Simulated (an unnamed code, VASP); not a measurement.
One calculation of Pt, two programs

Contents of INCAR:

```
ALGO = Normal
EDIFF = 1E-6
ENCUT = 500
GGA = PE
GGA_COMPAT = False
ISIF = 2
ISMEAR = 0
LASPH = True
LCHARG = False
LREAL = False
LWAVE = False
NBANDS = 11
NELM = 120
PREC = Accurate
SIGMA = 0.1
```

Contents of KPOINTS:

```
k-points
0
Gamma
  8 8 8
```

Contents of POSCAR:

```
Pt
1.0
    0.0000000000      2.0789480793      2.0789480793
    2.0789480793      0.0000000000      2.0789480793
    2.0789480793      2.0789480793      0.0000000000
Pt
1
Direct
    0.0000000000      0.0000000000      0.0000000000
```

Input for the unnamed code:

```yaml
crystal:
  lattice:
    - [0.0, 2.0789480793, 2.0789480793]
    - [2.0789480793, 0.0, 2.0789480793]
    - [2.0789480793, 2.0789480793, 0.0]
  atoms:
    - { symbol: Pt, position: [0.0, 0.0, 0.0] }
basis:
  ecutwfc: 420
kpoints:
  mp_grid: { grid: [8, 8, 8] }
hamiltonian:
  xc: pbe
scf:
  occupations: { method: gaussian, width: 0.1 }
output:
  forces: true
  stress: true
  eigenvalues: true
```

Alike in both runs: task single point; functional PBE; k mesh 8 × 8 × 8; occupations gaussian, width 0.1 eV; no spin polarisation.

|  | VASP | unnamed code |
| --- | --- | --- |
| version | VASP 6.6.1 | unnamed code |
| potentials or method | VASP PAW PBE potentials, release 64 (Pt) | scalar-relativistic, plane waves, PAW |
| plane-wave cutoff (eV) | 500 | 420 |
| valence electrons in the cell | 10 | 18 |

The unnamed code gave:

| Quantity | Value |
| --- | --- |
| gap on the k mesh at the Fermi level (eV) | none |
| pressure (GPa) | -23.5 |

Problem. Which values does VASP return?

Solution. gap on the k mesh at the Fermi level (eV): none; pressure (GPa): -23.8.

A gap of «none» marks a metal or a gap that the smearing closes. VASP's potentials hold 10 valence electrons a cell and the unnamed code's 18, so a difference there can come from the potentials and not from the codes.

Spin-orbit coupling is off throughout.

Time and hardware:

|  | unnamed code | VASP |
| --- | --- | --- |
| wall time | 0.49 s | not given |
| run on | 1 thread | 1 core |
| processor | Intel Xeon Platinum 8488C (Sapphire Rapids) | Intel Xeon 8259CL |
| launch command | `dft run input.yaml --threads 1 --pin off --max-ram 2560MiB --backend cpu --events-out ev --progress --plain --runs-dir out` | `mpirun -np 1 vasp_std > vasp.out` |

Each time is that of a single run on a shared host, so it is rough. A time includes anything else that the run computed. The unnamed code was a development build.
